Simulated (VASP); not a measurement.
Wanted: the native input for a VASP 6.6.1 run.

```
Task                   : single point
Functional             : PBEsol
Potentials or basis    : VASP PAW PBE potentials, release 64 (V_sv, N)
Cutoff                 : 600 eV
k mesh                 : 4 × 4 × 4
Occupations            : gaussian, width 0.1 eV
Spin                   : no spin polarisation
Dipole correction      : no
Further INCAR settings : ALGO = Normal; EDIFF = 1e-06; NBANDS = 32
```

The structure of VN2 lies in POSCAR:

```
VN2
1.0
   -4.0643300824      4.0643300824      4.7079710569
    4.0643300824     -4.0643300824      4.7079710569
    4.0643300824      4.0643300824     -4.7079710569
V N
2 4
Direct
    0.2500000000      0.2500000000      0.0000000000
    0.7500000000      0.7500000000      0.0000000000
    0.1151000000      0.6151000000      0.7302000000
    0.6151000000      0.8849000000      0.5000000000
    0.8849000000      0.3849000000      0.2698000000
    0.3849000000      0.1151000000      0.5000000000
```

The input as run:

INCAR

```
PREC     = Accurate       # precision mode
ENCUT    = 600            # plane-wave cutoff, eV
EDIFF    = 1E-6           # SCF threshold, eV
ISMEAR   = 0              # smearing method
SIGMA    = 0.1            # smearing width, eV
LREAL    = False          # projectors in reciprocal space
LASPH    = True           # aspherical terms in the spheres
NELM     = 120            # most SCF steps
ALGO     = Normal         # electronic algorithm
ISIF     = 2              # what is computed and relaxed
LWAVE    = False          # write WAVECAR
LCHARG   = False          # write CHGCAR
GGA      = PS             # functional
NBANDS   = 32             # bands
GGA_COMPAT= False
```

KPOINTS

```
regular mesh
0
Gamma
  4 4 4
```

Potentials or basis: VASP PAW PBE potentials, release 64 (V_sv, N).

The run is started by

```sh
$ cat potpaw_PBE.64/V_sv/POTCAR potpaw_PBE.64/N/POTCAR > POTCAR
$ mpirun -np 1 vasp_std > vasp.out
```

It gave:

```yaml
Pressure: -7.7 GPa
Largest_force: 1.732 eV/Å
Band_gap_on_the_k_mesh: zero (bands 23 and 24 overlap by 0.05 eV)
```

Caveat: the cell stands under tension; the PAW data sets were made with another functional, which shifts forces and pressure a little; the run has no spin polarisation.

Run time: 7.2 min on 1 thread of Intel Xeon 8481C (shared host), peak memory 0.55 GiB.
